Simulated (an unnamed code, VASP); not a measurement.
SnO2 in VASP and in the unnamed code

```
Sn O
1.0
     1.57244    0.90785    4.78341
    -1.57244    0.90785    4.78341
     0.00000   -1.81570    4.78341
Sn O
1 2
Cartesian
  0.0000 0.0000 7.1751
  0.0000 0.0000 3.1226
  0.0000 0.0000 11.2276
```

Alike in both runs: task single point; functional PBE; k mesh 12 × 12 × 12; occupations gaussian, width 0.05 eV; no spin polarisation.

|  | VASP | unnamed code |
| --- | --- | --- |
| version | VASP 6.6.1 | unnamed code |
| potentials or method | VASP PAW PBE potentials, release 64 (Sn_d, O) | scalar-relativistic, plane waves, PAW |
| plane-wave cutoff (eV) | 520 | 520 |
| valence electrons in the cell | 26 | 26 |

The unnamed code gave:

| Property | Result |
| --- | --- |
| gap on the k mesh at the Fermi level (eV) | 3.01 |
| least direct gap on the mesh (eV) | 4.32 |
| rms of the force components (eV/Å) | 2.603 |

Q: Estimate VASP's values.

A: gap on the k mesh at the Fermi level (eV): 3.00; least direct gap on the mesh (eV): 4.32; rms of the force components (eV/Å): 2.643.

Atom by atom the forces differ by 0.040 eV/Å (rms over components). The functional is the same, so the differences come from potentials, cutoffs and numerics.

Time and hardware:

|  | VASP | unnamed code |
| --- | --- | --- |
| wall time | not given | 16 s |
| run on | 1 core | 1 thread |
| processor | Intel Xeon 6975P-C (Granite Rapids) | Arm Neoverse N1 |
| launch command | `mpirun -np 1 vasp_std > vasp.out` | `dft run input.yaml --threads 1 --pin off --max-ram 2048MiB --backend cpu --events-out ev --progress --plain --runs-dir out` |

Each run was timed once on a host shared with other jobs, which can slow it. A time includes anything else that the run computed. The unnamed code was a development build.
